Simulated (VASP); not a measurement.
# VN2 (I4/mcm) in VASP: notebook, part 3 of 3

VASP 6.6.1.

## Step 7: Single point, PBEsol

This run uses another cell than the first one, of 7.43 Å³/atom.

Contents of INCAR:

```
PREC = Accurate
ENCUT = 520
EDIFF = 1E-6
ISMEAR = 0
SIGMA = 0.1
LREAL = False
LASPH = True
NELM = 100
ALGO = Normal
ISIF = 2
LWAVE = False
LCHARG = False
GGA = PS
NBANDS = 32
```

Contents of KPOINTS:

```
Automatic mesh
0
Gamma
  6 6 6
```

Contents of POSCAR:

```
VN2
1.0
   -2.1274855221      2.1274797015      2.4633018346
    2.1274773551     -2.1274832126      2.4632978152
    2.1274844628      2.1274821534     -2.4633048656
V N
2 4
Direct
    0.2515820574      0.2386644257      0.0010290013
    0.7515683049      0.7386493723      0.0010265561
    0.1157982633      0.6028784191      0.7294391278
    0.6157982805      0.8744672060      0.5010279470
    0.8873840361      0.3744665910      0.2726155755
    0.3873860211      0.1028815103      0.5010277983
```

Potentials or basis: VASP PAW PBE potentials, release 64 (V_sv, N).

The run is started by

```
cat potpaw_PBE.64/V_sv/POTCAR potpaw_PBE.64/N/POTCAR > POTCAR
mpirun -np 1 vasp_std > vasp.out
```

OUTCAR:

```text
PREC = Accurate
   ENCUT = 520
   EDIFF = 1E-6
   ISMEAR = 0
   LREAL = False
   LASPH = True
   NELM = 100
   ISIF = 2
   GGA = PS

 ion  position               nearest neighbor table
   1  0.252  0.239  0.001-   6 2.11   4 2.11   3 2.11   5 2.11   4 2.11   5 2.11   3 2.11   6 2.11
                             2 2.46   2 2.46
   2  0.752  0.739  0.001-   6 2.11   3 2.11   5 2.11   4 2.11   5 2.11   4 2.11   6 2.11   3 2.11
                             1 2.46   1 2.46
   3  0.116  0.603  0.729-   5 1.37   2 2.11   1 2.11   1 2.11   2 2.11
   4  0.616  0.874  0.501-   6 1.37   2 2.11   1 2.11   1 2.11   2 2.11
   5  0.887  0.374  0.273-   3 1.37   2 2.11   1 2.11   1 2.11   2 2.11
   6  0.387  0.103  0.501-   4 1.37   2 2.11   1 2.11   1 2.11   2 2.11

  LATTYP: Found a body centered tetragonal cell.
 ALAT       =     4.2549618179
 C/A-ratio  =     1.1578481454

  Lattice vectors:

 A1 = (  -2.1274855221,   2.1274797015,   2.4633018346)
 A2 = (   2.1274773551,  -2.1274832126,   2.4632978152)
 A3 = (   2.1274844628,   2.1274821534,  -2.4633048656)

Analysis of symmetry for initial positions (statically):
=====================================================================
 Subroutine PRICEL returns:
 Original cell was already a primitive cell.

 Routine SETGRP: Setting up the symmetry group for a
 body centered tetragonal supercell.

 Subroutine GETGRP returns: Found  4 space group operations
 (whereof  1 operations were pure point group operations)
 out of a pool of 16 trial point group operations.

The static configuration has the point symmetry C_1 .
 The point group associated with its full space group is C_1 .

Analysis of symmetry for dynamics (positions and initial velocities):
=====================================================================
 Subroutine PRICEL returns:
 Original cell was already a primitive cell.

 Routine SETGRP: Setting up the symmetry group for a
 body centered tetragonal supercell.

[... 135 lines left out ...]
  Fermi-wavevector in a.u.,A,eV,Ry     =   1.654085  3.125768 37.225515  2.735998
  Thomas-Fermi vector in A             =   2.742413
   LORBIT       =      0    0 simple, 1 ext, 2 COOP (PROOUT), +10 PAW based schemes
   GGA     = PS    functional components
   LHFCALC =     F    Hartree Fock is set to
   AEXX    =    0.0000 exact exchange contribution
   IVDW    =     0    specifies the selected vdW correction
   LEPSILON=     F    determine dielectric tensor
   LRPA    =     F    only Hartree local field effects (RPA)
 non-spin polarized calculation
 Gauss-broadening in eV      SIGMA  =   0.10
  energy-cutoff  :      520.00
  volume of cell :       44.60
 maximum number of plane-waves:      1217
 NGX is ok and might be reduce to    30
   NGX = 15   NGY = 15   NGZ = 15

 number of electron      46.0000002 magnetization

 Free energy of the ion-electron system (eV)
  ---------------------------------------------------
  ext. energy  EPLUGINS =         0.00000000
  ---------------------------------------------------
  free energy    TOTEN  =       -56.98824257 eV

  energy without entropy =      -56.97670483  energy(sigma->0) =      -56.98247370

 E-fermi :  11.8938     XC(G=0): -14.0748

 val. band max:       11.8783648763   @ k =  -0.3333   0.3333  -0.0000
 cond. band min:      11.9358594879   @ k =   0.5000   0.5000   0.5000
 fundamental gap:      0.0574946116
 Fermi energy:        11.8938120815

 k-point     1 :       0.0000    0.0000    0.0000
  band No.  band energies     occupation
      1     -53.4667      2.00000
      2     -53.2779      2.00000
      3     -27.7282      2.00000
      4     -27.4346      2.00000
      5     -27.4346      2.00000
      6     -27.4219      2.00000
[... 829 lines left out ...]
     31      15.2359      0.00000
     32      15.7525      0.00000

 [... further k-points ...]

------------------------ aborting loop because EDIFF is reached ----------------------------------------

  FORCE on cell =-STRESS in cart. coord.  units (eV):
  Direction    XX          YY          ZZ          XY          YZ          ZX
  --------------------------------------------------------------------------------------
  -------------------------------------------------------------------------------------
  Total        0.2549645      0.2549645      0.1265173     -0.0000039     -0.0000003     -0.0000006
  in kB        9.1597105      9.1597107      4.5451888     -0.0001391     -0.0000098     -0.0000227
  external PRESSURE =       7.6215367 kB  Pullay stress =       0.0000000 kB

 VOLUME and BASIS-vectors are now :
 -----------------------------------------------------------------------------
  energy-cutoff  :      520.00
  volume of cell :       44.60
      direct lattice vectors                 reciprocal lattice vectors
    -2.127485522  2.127479701  2.463301835     0.000000395  0.235019878  0.202979925
     2.127477355 -2.127483213  2.463297815     0.235020072  0.000000203  0.202980147
     2.127484463  2.127482153 -2.463304866     0.235019794  0.235019792  0.000000557

 POSITION                                       TOTAL-FORCE (eV/Angst)
 -----------------------------------------------------------------------------------
     -0.02529      0.02967      1.20509        -0.000000     -0.000000      0.000155
     -0.02531      0.02967      3.66832        -0.000000     -0.000000      0.000489
      2.58812      0.51561     -0.02652         0.061117      0.061088     -0.000161
      1.61624      0.51561      2.43679        -0.061088      0.061117     -0.000161
     -0.51124      1.67120      2.43678        -0.061117     -0.061088     -0.000161
      0.46065      1.67120     -0.02651         0.061088     -0.061117     -0.000161
 -----------------------------------------------------------------------------------
    total drift:                                0.009837      0.014836     -0.000489

  FREE ENERGIE OF THE ION-ELECTRON SYSTEM (eV)
  ---------------------------------------------------
  free  energy   TOTEN  =       -56.9882425750 eV

  energy  without entropy=      -56.9767048274  energy(sigma->0) =      -56.98247370
```

Run time: 38 s. Hardware: 1 thread of AMD EPYC 9R45 (Zen 5), shared host; peak memory 0.16 GiB.

Results:

```yaml
Free_energy: -56.9882 eV
Pressure: 0.8 GPa
Largest_force: 0.086 eV/Å
Band_gap_on_the_k_mesh: zero (bands 23 and 24 overlap by 0.33 eV)
```

Forces on the atoms (eV/Å):
```
V    0.000  0.000  0.000
V    0.000  0.000  0.000
N    0.061  0.061  0.000
N   -0.061  0.061  0.000
N   -0.061 -0.061  0.000
N    0.061 -0.061  0.000
```

Stress tensor (GPa, compression positive):
```
0.92 0.00 0.00
0.00 0.92 0.00
0.00 0.00 0.45
```

Caveat: the PAW data sets were made with another functional, which shifts forces and pressure a little; the run has no spin polarisation.

## Step 8: The runs side by side

```csv
level,potentials or basis,cell,k mesh,gap on the mesh (eV),pressure (GPa),largest force (eV/Å)
LDA,"VASP PAW LDA potentials, release 64 (V_sv, N)","a = 3.856 Å, angles 113.5, 113.5, 101.7°, 6 atoms",12 × 12 × 12,none,1.8,0.16
PBEsol,"VASP PAW PBE potentials, release 64 (V_sv, N)","a = 3.887 Å, angles 113.5, 113.5, 101.6°, 6 atoms",12 × 12 × 12,none,0.8,0.09
PBEsol,"VASP PAW PBE potentials, release 64 (V_sv, N)","a = 3.932 Å, angles 113.7, 113.7, 101.4°, 6 atoms",12 × 12 × 12,none,-10.9,0.38
PBE,"VASP PAW PBE potentials, release 64 (V_sv, N)","a = 3.930 Å, angles 113.6, 113.6, 101.6°, 6 atoms",12 × 12 × 12,none,0.6,0.05
r2SCAN,"VASP PAW PBE potentials, release 64 (V_sv, N)","a = 3.905 Å, angles 113.3, 113.3, 102.0°, 6 atoms",12 × 12 × 12,none,1.5,0.08
PBEsol,"VASP PAW PBE potentials, release 64 (V_sv, N)","a = 3.888 Å, angles 113.7, 113.7, 101.4°, 6 atoms",6 × 6 × 6,none,0.8,0.09
```

Alike in all rows: task single point; no spin polarisation; cutoff (eV) 520; smearing gaussian 0.1 eV.

Caveats: the run has no spin polarisation; the PAW data sets were made with another functional, which shifts forces and pressure a little (at least some runs); the cell stands under tension (at least some runs).

Total energies depend on the potentials used, so only differences within one code and one set of settings carry meaning.
